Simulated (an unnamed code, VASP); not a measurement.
# One calculation of Hf, two programs

```xyz
2
Lattice="0.0000 3.2349 3.2349 3.2349 0.0000 3.2349 3.2349 3.2349 0.0000" Properties=species:S:1:pos:R:3 pbc="T T T"
Hf    0.8087    0.8087    0.8087
Hf    5.6610    5.6610    5.6610
```

Alike in both runs: task single point; functional r2SCAN; k mesh 10 × 10 × 10; occupations fermi-dirac, width 0.1 eV; no spin polarisation.

|  | VASP | unnamed code |
| --- | --- | --- |
| version | VASP 6.6.1 | unnamed code |
| potentials or method | VASP PAW PBE potentials, release 64 (Hf_pv) | plane waves (500 eV) with PAW, scalar-relativistic |
| plane-wave cutoff (eV) | 520 | 500 |
| valence electrons in the cell | 20 | 52 |

|  | VASP | unnamed code | unnamed code less VASP |
| --- | --- | --- | --- |
| pressure (GPa) | -0.1 | 0.0 | +0.10 |

VASP's potentials were made for PBE, not for r2SCAN. VASP's potentials hold 20 valence electrons a cell and the unnamed code's 52, so a difference there can come from the potentials and not from the codes.

Neither program's run includes spin-orbit coupling.

Cost of the runs:

- unnamed code: 21 s of wall time on 1 thread of an Intel Xeon Platinum 8259CL (Skylake/Cascade Lake), started by `dft run input.yaml --threads 1 --pin off --max-ram 3584MiB --backend cpu --events-out ev --progress --plain --runs-dir out`.

Each run was timed once on a host shared with other jobs, which can slow it. A time includes anything else that the run computed. The unnamed code was a development build. These times show the scale of the cost.
